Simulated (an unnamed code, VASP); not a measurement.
**Two plane-wave programs on AlGa3N4**

File INCAR:

```
ALGO     = Normal         # electronic algorithm
EDIFF    = 1E-7           # SCF threshold, eV
ENCUT    = 520            # plane-wave cutoff, eV
GGA      = PS             # functional
ISIF     = 2              # what is computed and relaxed
ISMEAR   = 0              # smearing method
LASPH    = T              # aspherical terms in the spheres
LCHARG   = F              # write CHGCAR
LREAL    = F              # projectors in reciprocal space
LWAVE    = F              # write WAVECAR
NBANDS   = 41             # bands
NELM     = 100            # most SCF steps
PREC     = Accurate       # precision mode
SIGMA    = 0.05           # smearing width, eV
```

KPOINTS

```
k-points
0
Gamma
  6 8 6
```

Contents of POSCAR:

```
AlGa3N4
1.0
    5.1423512025      0.0000000000      0.0001215039
    0.0000000000      3.1649848011      0.0000000000
   -0.0035856884      0.0000000000      5.4784941380
Al Ga N
1 3 4
Direct
    0.0006034235      0.5000000000      0.6673576246
    0.4991167026      0.5000000000      0.3349195796
    0.4990273840      0.0000000000      0.8315570006
    1.0540118452     -0.0879810388      0.1661793274
    0.1196687536      0.5000000000      0.3400974151
    0.1176459797      0.0000000000      0.8263760593
    0.6204436392      0.0000000000      0.1662162869
    0.6312323461      0.5000000000      0.6672965055
```

Input for the unnamed code:

```yaml
crystal:
  lattice:
    - [5.1423512025, 0.0, 0.0001215039]
    - [0.0, 3.1649848011, 0.0]
    - [-0.0035856884, 0.0, 5.478494138]
  atoms:
    - { symbol: Al, position: [0.0006034235, 0.5, 0.6673576246] }
    - { symbol: Ga, position: [0.4991167026, 0.5, 0.3349195796] }
    - { symbol: Ga, position: [0.499027384, 0.0, 0.8315570006] }
    - { symbol: Ga, position: [1.0540118452, -0.0879810388, 0.1661793274] }
    - { symbol: "N", position: [0.1196687536, 0.5, 0.3400974151] }
    - { symbol: "N", position: [0.1176459797, 0.0, 0.8263760593] }
    - { symbol: "N", position: [0.6204436392, 0.0, 0.1662162869] }
    - { symbol: "N", position: [0.6312323461, 0.5, 0.6672965055] }
basis:
  ecutwfc: 420
kpoints:
  mp_grid: { grid: [6, 8, 6] }
hamiltonian:
  xc: pbesol
scf:
  occupations: { method: gaussian, width: 0.05 }
output:
  forces: true
  stress: true
  eigenvalues: true
```

Alike in both runs: task single point; functional PBEsol; k mesh 6 × 8 × 6; occupations gaussian, width 0.05 eV; no spin polarisation.

|  | VASP | unnamed code |
| --- | --- | --- |
| version | VASP 6.6.1 | unnamed code |
| potentials or method | VASP PAW PBE potentials, release 64 (Al, Ga_d, N) | scalar-relativistic, plane waves, PAW |
| plane-wave cutoff (eV) | 520 | 420 |
| valence electrons in the cell | 62 | 62 |

|  | VASP | unnamed code | unnamed code less VASP |
| --- | --- | --- | --- |
| gap on the k mesh at the Fermi level (eV) | 2.17 | 2.16 | -0.012 |
| least direct gap on the mesh (eV) | 2.17 | 2.16 | -0.012 |
| pressure (GPa) | 5.0 | 5.2 | +0.23 |
| traceless stress, the component that is largest in VASP (GPa) | -8.92 | -9.11 | -0.188 |
| rms of the force components (eV/Å) | 2.139 | 2.173 | +0.0340 |

VASP's potentials were made for PBE, not for PBEsol. Atom by atom the forces differ by 0.037 eV/Å (rms over components).

Cost of the runs:

|  | unnamed code | VASP |
| --- | --- | --- |
| wall time | 46 s | not given |
| run on | 2 threads | 1 core |
| processor | Intel Xeon at 2.5 GHz (Skylake/Cascade Lake) | AMD EPYC (Zen 3) |
| launch command | `dft run input.yaml --threads 2 --pin off --max-ram 5120MiB --backend cpu --events-out ev --progress --plain --runs-dir out` | `mpirun -np 1 vasp_std > vasp.out` |

Each run was timed once on a shared host, so it is rough. A time includes anything else that the run computed. The unnamed code was a development build.
